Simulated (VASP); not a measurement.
# CdO (Fm-3m) in VASP: notebook

CdO is run at these levels: PBEsol, r2SCAN; tasks: single point.

Program: VASP 6.6.1. These are calculated values, not measurements. Logs are shortened: lines on timing, memory, paths and dates and some standing lists are left out, and cuts for length are marked.

## (1) The cell of the first run

Symmetry: Fm-3m, No. 225, cubic system. The conventional cell has a = 4.691 Å, b = 4.691 Å, c = 4.691 Å, α = 90.00°, β = 90.00°, γ = 90.00°. Within 3.1 Å of Cd (site symmetry m-3m) lie 6 O at 2.35 Å. O (site symmetry m-3m) has 6 Cd at 2.35 Å within 3.1 Å.

## (2) Single point, PBEsol

Input file INCAR:

```
SYSTEM = CdO
PREC     = Accurate       ! precision mode
ENCUT    = 600            ! plane-wave cutoff, eV
EDIFF    = 1E-6           ! SCF threshold, eV
ISMEAR   = -1             ! smearing method
SIGMA    = 0.05           ! smearing width, eV
LREAL    = .False.        ! projectors in reciprocal space
LASPH    = .True.         ! aspherical terms in the spheres
NELM     = 120            ! most SCF steps
ALGO     = Normal         ! electronic algorithm
ISIF     = 2              ! what is computed and relaxed
LWAVE    = .False.        ! write WAVECAR
LCHARG   = .False.        ! write CHGCAR
GGA      = PS             ! functional
NBANDS   = 16             ! bands
GGA_COMPAT= .False.
```

Input file KPOINTS:

```
Automatic mesh
0
Gamma
  9 9 9
  0 0 0
```

Input file POSCAR:

```
CdO
1.0
    0.0000000000      2.3452870000      2.3452870000
    2.3452870000      0.0000000000      2.3452870000
    2.3452870000      2.3452870000      0.0000000000
Cd O
1 1
Direct
    0.0000000000      0.0000000000      0.0000000000
    0.5000000000      0.5000000000      0.5000000000
```

Potentials or basis: VASP PAW PBE potentials, release 64 (Cd, O).

On the command line:

```bash
> cat potpaw_PBE.64/Cd/POTCAR potpaw_PBE.64/O/POTCAR > POTCAR
> mpirun -np 1 vasp_std > vasp.out
```

OUTCAR:

```text
SYSTEM = CdO
   PREC = Accurate
   ENCUT = 600
   EDIFF = 1E-6
   ISMEAR = -1
   LREAL = .False.
   LASPH = .True.
   NELM = 120
   ISIF = 2
   GGA = PS

 ion  position               nearest neighbor table
   1  0.000  0.000  0.000-   2 2.35   2 2.35   2 2.35   2 2.35   2 2.35   2 2.35
   2  0.500  0.500  0.500-   1 2.35   1 2.35   1 2.35   1 2.35   1 2.35   1 2.35

  LATTYP: Found a face centered cubic cell.
 ALAT       =     4.6905740000

  Lattice vectors:

 A1 = (   0.0000000000,   2.3452870000,   2.3452870000)
 A2 = (   2.3452870000,   0.0000000000,   2.3452870000)
 A3 = (   2.3452870000,   2.3452870000,   0.0000000000)

Analysis of symmetry for initial positions (statically):
=====================================================================
 Subroutine PRICEL returns:
 Original cell was already a primitive cell.

 Routine SETGRP: Setting up the symmetry group for a
 face centered cubic supercell.

 Subroutine GETGRP returns: Found 48 space group operations
 (whereof 48 operations were pure point group operations)
 out of a pool of 48 trial point group operations.

The static configuration has the point symmetry O_h .

Analysis of symmetry for dynamics (positions and initial velocities):
=====================================================================
 Subroutine PRICEL returns:
 Original cell was already a primitive cell.

 Routine SETGRP: Setting up the symmetry group for a
 face centered cubic supercell.

 Subroutine GETGRP returns: Found 48 space group operations
 (whereof 48 operations were pure point group operations)
 out of a pool of 48 trial point group operations.

The dynamic configuration has the point symmetry O_h .

 Subroutine INISYM returns: Found 48 space group operations
 (whereof 48 operations are pure point group operations),
 and found     1 'primitive' translations

----------------------------------------------------------------------------------------

                                     Primitive cell

  volume of cell :      25.7999

  direct lattice vectors                    reciprocal lattice vectors
     0.000000000  2.345287000  2.345287000    -0.213193524  0.213193524  0.213193524
     2.345287000  0.000000000  2.345287000     0.213193524 -0.213193524  0.213193524
     2.345287000  2.345287000  0.000000000     0.213193524  0.213193524 -0.213193524

  length of vectors
     3.316736683  3.316736683  3.316736683     0.369262015  0.369262015  0.369262015

  position of ions in fractional coordinates (direct lattice)
     0.000000000  0.000000000  0.000000000
     0.500000000  0.500000000  0.500000000

  ion indices of the primitive-cell ions
   primitive index   ion index
                 1           1
                 2           2

----------------------------------------------------------------------------------------

 KPOINTS: Automatic mesh

Automatic generation of k-mesh.
 Grid dimensions read from file:
 generate k-points for:    9    9    9

 Generating k-lattice:

  Cartesian coordinates                     Fractional coordinates (reciprocal lattice)
    -0.023688169  0.023688169  0.023688169     0.111111111  0.000000000  0.000000000
     0.023688169 -0.023688169  0.023688169     0.000000000  0.111111111  0.000000000
     0.023688169  0.023688169 -0.023688169     0.000000000  0.000000000  0.111111111

  Length of vectors
     0.041029113  0.041029113  0.041029113

  Shift w.r.t. Gamma in fractional coordinates (k-lattice)
     0.000000000  0.000000000  0.000000000

 Subroutine IBZKPT returns following result:
 ===========================================

 Found     35 irreducible k-points:

 Following reciprocal coordinates:
            Coordinates               Weight
  0.000000  0.000000  0.000000      1.000000
  0.111111  0.000000  0.000000      8.000000
  0.222222  0.000000  0.000000      8.000000
  0.333333  0.000000  0.000000      8.000000
  0.444444  0.000000  0.000000      8.000000
  0.111111  0.111111  0.000000      6.000000
[... 16 lines left out ...]
 -0.333333  0.333333  0.000000     12.000000
  0.444444  0.444444  0.000000      6.000000
 [... further k-points ...]
   k-points           NKPTS =     35   k-points in BZ     NKDIM =     35   number of bands    NBANDS=     16
   number of dos      NEDOS =    301   number of ions     NIONS =      2
   total plane-waves  NPLWV =  21952
   dimension x,y,z NGX =    28 NGY =   28 NGZ =   28
   dimension x,y,z NGXF=    56 NGYF=   56 NGZF=   56
   ions per type =               1   1
   NGX,Y,Z   is equivalent  to a cutoff of  14.03, 14.03, 14.03 a.u.
   NGXF,Y,Z  is equivalent  to a cutoff of  28.07, 28.07, 28.07 a.u.
 SYSTEM =  CdO
   PREC   = accura    normal or accurate (medium, high low for compatibility)
   ISTART =      0    job   : 0-new  1-cont  2-samecut
   ICHARG =      2    charge: 1-file 2-atom 10-const
   ISPIN  =      1    spin polarized calculation?
   LNONCOLLINEAR =      F non collinear calculations
   LSORBIT =      F    spin-orbit coupling
   LASPH  =      T    aspherical Exc in radial PAW
   ENCUT  =  600.0 eV  44.10 Ry    6.64 a.u.   6.62  6.62  6.62*2*pi/ulx,y,z
   NELM   =    120;   NELMIN=  2; NELMDL= -5     # of ELM steps
   EDIFF  = 0.1E-05   stopping-criterion for ELM
   LREAL  =      F    real-space projection
   EDIFFG = 0.1E-04   stopping-criterion for IOM
   NSW    =      0    number of steps for IOM
   IBRION =     -1    ionic relax: 0-MD 1-quasi-New 2-CG
   NFREE  =      0    steps in history (QN), initial steepest desc. (CG)
   ISIF   =      2    stress and relaxation
   ISYM   =      2    0-nonsym 1-usesym 2-fastsym
   POTIM  = 0.5000    time-step for ionic-motion
   TEBEG  =    0.0;   TEEND  =   0.0 temperature during run
   PSTRESS=    0.0 pullay stress
   NELECT =      18.0000    total number of electrons
   NUPDOWN=      -1.0000    fix difference up-down
   EMIN   =  10.00;   EMAX   =-10.00  energy-range for DOS
   EFERMI =   0.00;   METHOD = LEGACY
   ISMEAR =    -1;   SIGMA  =   0.05  broadening in eV -4-tet -1-fermi 0-gaus
   EFERMI_NEDOS =   21; number of points for ismear=-14 and -15
   IALGO  =     38    algorithm
   IMIX   =      4    mixing-type and parameters
     AMIX     =   0.40;   BMIX     =  1.00
     AMIX_MAG =   1.60;   BMIX_MAG =  1.00
  volume/ion in A,a.u.               =      12.90        87.05
  Fermi-wavevector in a.u.,A,eV,Ry     =   1.451977  2.743838 28.684300  2.108237
  Thomas-Fermi vector in A             =   2.569412
   LORBIT       =      0    0 simple, 1 ext, 2 COOP (PROOUT), +10 PAW based schemes
   GGA     = PS    functional components
   LHFCALC =     F    Hartree Fock is set to
   AEXX    =    0.0000 exact exchange contribution
   IVDW    =     0    specifies the selected vdW correction
   LEPSILON=     F    determine dielectric tensor
   LRPA    =     F    only Hartree local field effects (RPA)
 non-spin polarized calculation
  energy-cutoff  :      600.00
  volume of cell :       25.80
 maximum number of plane-waves:       889
   NGX = 13   NGY = 13   NGZ = 13

 number of electron      18.0000003 magnetization

 Free energy of the ion-electron system (eV)
  ---------------------------------------------------
  ext. energy  EPLUGINS =         0.00000000
  ---------------------------------------------------
  free energy    TOTEN  =        -8.50528029 eV

  energy without entropy =       -8.50455854  energy(sigma->0) =       -8.50491942

 E-fermi :   2.0841     XC(G=0): -11.9939

 val. band max:        1.8954270816   @ k =   0.4444   0.0000   0.0000
 cond. band min:       2.6184914379   @ k =   0.1111   0.0000   0.0000
 fundamental gap:      0.7230643563
 Fermi energy:         2.0840833427

 k-point     1 :       0.0000    0.0000    0.0000
  band No.  band energies     occupation
      1     -15.4319      2.00000
      2      -4.7367      2.00000
      3      -4.7367      2.00000
      4      -4.7367      2.00000
      5      -4.4285      2.00000
      6      -4.4285      2.00000
[... 8 lines left out ...]
     15      20.0742      0.00000
     16      20.0742      0.00000

 k-point     2 :       0.1111    0.0000    0.0000
  band No.  band energies     occupation
      1     -15.3438      2.00000
      2      -4.7921      2.00000
      3      -4.7216      2.00000
      4      -4.7216      2.00000
      5      -4.5095      2.00000
      6      -4.5095      2.00000
[... 8 lines left out ...]
     15      20.3713      0.00000
     16      20.3713      0.00000

 k-point     3 :       0.2222    0.0000    0.0000
  band No.  band energies     occupation
      1     -15.1109      2.00000
      2      -5.0088      2.00000
      3      -4.9036      2.00000
      4      -4.9036      2.00000
      5      -4.4613      2.00000
      6      -4.4613      2.00000
[... 8 lines left out ...]
     15      21.1186      0.00000
     16      21.1186      0.00000

 k-point     4 :       0.3333    0.0000    0.0000
  band No.  band energies     occupation
      1     -14.8264      2.00000
      2      -5.3997      2.00000
      3      -5.1756      2.00000
      4      -5.1756      2.00000
      5      -4.2968      2.00000
      6      -4.2968      2.00000
[... 8 lines left out ...]
     15      22.2671      0.00000
     16      22.2671      0.00000
[... 324 lines left out ...]
 k-point    22 :      -0.4444    0.3333    0.0000
  band No.  band energies     occupation
      1     -14.6807      2.00000
      2      -5.1873      2.00000
      3      -4.6785      2.00000
      4      -4.5918      2.00000
      5      -4.0901      2.00000
      6      -4.0556      2.00000
[... 8 lines left out ...]
     15      24.3119      0.00000
     16      25.9903      0.00000

 k-point    23 :      -0.3333    0.3333    0.0000
  band No.  band energies     occupation
      1     -14.6365      2.00000
      2      -5.2876      2.00000
      3      -4.9646      2.00000
      4      -4.7600      2.00000
      5      -4.1813      2.00000
      6      -4.0669      2.00000
[... 8 lines left out ...]
     15      22.5901      0.00000
     16      25.2614      0.00000

 k-point    24 :       0.4444    0.4444    0.0000
  band No.  band energies     occupation
      1     -14.7654      2.00000
      2      -5.2041      2.00000
      3      -4.1603      2.00000
      4      -4.0562      2.00000
      5      -4.0562      2.00000
      6      -4.0051      2.00000
[... 8 lines left out ...]
     15      25.1220      0.00000
     16      27.4878      0.00000

 [... further k-points ...]

------------------------ aborting loop because EDIFF is reached ----------------------------------------

  FORCE on cell =-STRESS in cart. coord.  units (eV):
  Direction    XX          YY          ZZ          XY          YZ          ZX
  --------------------------------------------------------------------------------------
  -------------------------------------------------------------------------------------
  Total        0.2170672      0.2170672      0.2170672      0.0000000     -0.0000000      0.0000000
  in kB       13.4799015     13.4799015     13.4799015      0.0000000     -0.0000000      0.0000000
  external PRESSURE =      13.4799015 kB  Pullay stress =       0.0000000 kB

 VOLUME and BASIS-vectors are now :
 -----------------------------------------------------------------------------
  energy-cutoff  :      600.00
  volume of cell :       25.80
      direct lattice vectors                 reciprocal lattice vectors
     0.000000000  2.345287000  2.345287000    -0.213193524  0.213193524  0.213193524
     2.345287000  0.000000000  2.345287000     0.213193524 -0.213193524  0.213193524
     2.345287000  2.345287000  0.000000000     0.213193524  0.213193524 -0.213193524

 POSITION                                       TOTAL-FORCE (eV/Angst)
 -----------------------------------------------------------------------------------
      0.00000      0.00000      0.00000        -0.000000      0.000000      0.000000
      2.34529      2.34529      2.34529         0.000000     -0.000000     -0.000000
 -----------------------------------------------------------------------------------
    total drift:                                0.000000      0.000000      0.000000

  FREE ENERGIE OF THE ION-ELECTRON SYSTEM (eV)
  ---------------------------------------------------
  free  energy   TOTEN  =        -8.5052802910 eV

  energy  without entropy=       -8.5045585406  energy(sigma->0) =       -8.50491942
```

Wall time 15 s (1 thread of Intel Xeon Platinum 8259CL at 2.50GHz (Skylake/Cascade Lake), shared host); peak memory 0.16 GiB.

Results:

| Quantity | Value |
| --- | --- |
| Free energy | -8.5053 eV |
| Pressure | 1.3 GPa |
| Band gap on the k mesh | zero (bands 9 and 10 overlap by 0.48 eV) |

Caveat: semilocal functionals underestimate gaps, and a narrow one can read as zero; the PAW data sets were made with another functional, which shifts forces and pressure a little.

## (3) Single point, r2SCAN

POSCAR is that of step 2.

Input file INCAR.step1:

```
SYSTEM = CdO
PREC = Accurate ; ENCUT = 660
ISMEAR = -1 ; SIGMA = 0.05
LREAL = .False. ; LASPH = .True.
NELM = 120 ; NBANDS = 16
GGA = PE ; ALGO = Normal
EDIFF = 1E-5 ; LWAVE = .True.
LCHARG = .False. ; GGA_COMPAT = .False.
```

Input file INCAR.step2:

```
SYSTEM = CdO
PREC = Accurate ; ENCUT = 660
EDIFF = 1E-6 ; ISMEAR = -1
SIGMA = 0.05 ; LREAL = .False.
LASPH = .True. ; NELM = 120
ALGO = Normal ; ISIF = 2
LWAVE = .False. ; LCHARG = .False.
METAGGA = R2SCAN ; LMIXTAU = .True.
NBANDS = 16 ; ISTART = 1
GGA_COMPAT = .False.
```

KPOINTS is that of step 2.

Potentials or basis: VASP PAW PBE potentials, release 64 (Cd, O).

On the command line:

```bash
> cat potpaw_PBE.64/Cd/POTCAR potpaw_PBE.64/O/POTCAR > POTCAR
> cp INCAR.step1 INCAR
> mpirun -np 1 vasp_std > vasp.out
> cp INCAR.step2 INCAR
> mpirun -np 1 vasp_std > vasp.out
```

It took 66 s on 1 thread of Intel Xeon Platinum 8259CL at 2.50GHz (Skylake/Cascade Lake), shared host; peak memory 0.17 GiB.

Results (log left out):

| Property | Result |
| --- | --- |
| Free energy | -28.5588 eV |
| Pressure | 3.1 GPa |
| Band gap on the k mesh | 0.13 eV (least direct gap 1.46 eV) |

Levels at points of the mesh, in eV from the valence-band top:
```
           k point  band 7  band 8  band 9  band 10  band 11  band 12
(0.00, 0.00, 0.00)   -1.34   -1.34   -1.34     0.13    15.77    17.85
```

Caveat: the cell stands under pressure; the smearing spreads over this small gap; semilocal functionals underestimate gaps, and a narrow one can read as zero; the PAW data sets were made with another functional, which shifts forces and pressure a little; an odd mesh through Γ misses points on the zone boundary, where band edges can lie.

The gap in the log of VASP goes by the Fermi energy; the results here count the filled bands.